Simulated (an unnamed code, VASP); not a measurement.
Two plane-wave programs on KRb2

```
K Rb
1.0
    -3.97062    3.97062    4.85741
     3.97062   -3.97062    4.85741
     3.97062    3.97062   -4.85741
K Rb
1 2
Direct
  0.50000 0.50000 0.00000
  0.75000 0.25000 0.50000
  0.25000 0.75000 0.50000
```

Alike in both runs: functional PBE; k mesh 4 × 4 × 4; occupations gaussian, width 0.1 eV; no spin polarisation.

The unnamed code relaxed the structure, and its values are those at the end. VASP's run is a single point on that final structure, the one shown.

|  | VASP | unnamed code |
| --- | --- | --- |
| version | VASP 6.6.1 | unnamed code |
| potentials or method | VASP PAW PBE potentials, release 64 (K_sv, Rb_sv) | scalar-relativistic, plane waves, PAW |
| plane-wave cutoff (eV) | 520 | 420 |
| valence electrons in the cell | 27 | 27 |

|  | VASP | unnamed code | unnamed code less VASP |
| --- | --- | --- | --- |
| gap on the k mesh at the Fermi level (eV) | none | none | - |
| pressure (GPa) | 0.0 | 0.0 | 0.00 |

A gap of «none» marks a metal or a gap that the smearing closes.

Run times:

|  | unnamed code | VASP |
| --- | --- | --- |
| wall time | 44 s | not given |
| run on | 1 thread | 1 core |
| processor | Intel Xeon Platinum 8175M (Skylake/Cascade Lake) | virtual AMD Turin |
| launch command | `dft run input.yaml --threads 1 --pin off --max-ram 2560MiB --backend cpu --events-out ev --progress --plain --runs-dir out` | `mpirun -np 1 vasp_std > vasp.out` |

Each run was timed once on a shared host, so it is rough. The unnamed code's time covers its whole relaxation, of 11 steps. The unnamed code was a development build. These times show the scale of the cost.
